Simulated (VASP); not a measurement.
Wanted: the native input for a VASP 6.6.1 run.

```yaml
Task: single point
Functional: PBE
Potentials_or_basis: VASP PAW PBE potentials, release 64 (B, As)
Cutoff: 500 eV
k_mesh: 4 × 4 × 4
Occupations: gaussian, width 0.1 eV
Spin: no spin polarisation
Dipole_correction: no
Further_INCAR_settings: ALGO = Normal; EDIFF = 1e-06; NBANDS = 42
```

The structure of B3As4 lies in POSCAR:

```
B3As4
1.0
   -3.8004180818      3.8004180818      3.8004180818
    3.8004180818     -3.8004180818      3.8004180818
    3.8004180818      3.8004180818     -3.8004180818
B As
6 8
Direct
    0.1250000000      0.8750000000      0.2500000000
    0.2500000000      0.1250000000      0.8750000000
    0.8750000000      0.2500000000      0.1250000000
    0.7500000000      0.3750000000      0.6250000000
    0.6250000000      0.7500000000      0.3750000000
    0.3750000000      0.6250000000      0.7500000000
    0.5000000000      0.0000000000      0.4410363550
    0.0589636450      0.0589636450      0.0589636450
    0.0000000000      0.4410363550      0.5000000000
    0.5000000000      0.0000000000      0.9410363550
    0.5589636450      0.5589636450      0.5589636450
    0.0000000000      0.9410363550      0.5000000000
    0.9410363550      0.5000000000      0.0000000000
    0.4410363550      0.5000000000      0.0000000000
```

One way to write it, as run:

INCAR

```
SYSTEM = B3As4
ALGO     = Normal         ! electronic algorithm
EDIFF    = 1E-6           ! SCF threshold, eV
ENCUT    = 500            ! plane-wave cutoff, eV
GGA      = PE             ! functional
GGA_COMPAT= .False.      
ISIF     = 2              ! what is computed and relaxed
ISMEAR   = 0              ! smearing method
LASPH    = .True.         ! aspherical terms in the spheres
LCHARG   = .True.         ! write CHGCAR
LELF     = .True.         ! ELF
LREAL    = .False.        ! projectors in reciprocal space
LVHAR    = .True.       
LWAVE    = .False.        ! write WAVECAR
NBANDS   = 42             ! bands
NELM     = 120            ! most SCF steps
PREC     = Accurate       ! precision mode
SIGMA    = 0.1            ! smearing width, eV
```

KPOINTS

```
k-points
0
Gamma
  4 4 4
  0 0 0
```

Potentials or basis: VASP PAW PBE potentials, release 64 (B, As).

Launch:

```bash
$ cat potpaw_PBE.64/B/POTCAR potpaw_PBE.64/As/POTCAR > POTCAR
$ mpirun -np 1 vasp_std > vasp.out
```

It gave:

```json
{
 "Pressure": "-0.8 GPa",
 "Largest force": "0.045 eV/Å",
 "Band gap on the k mesh": "zero (bands 29 and 30 overlap by 2.33 eV)"
}
```

It took 95 s on 1 thread of Intel Xeon 8481C (shared host), peak memory 0.34 GiB.
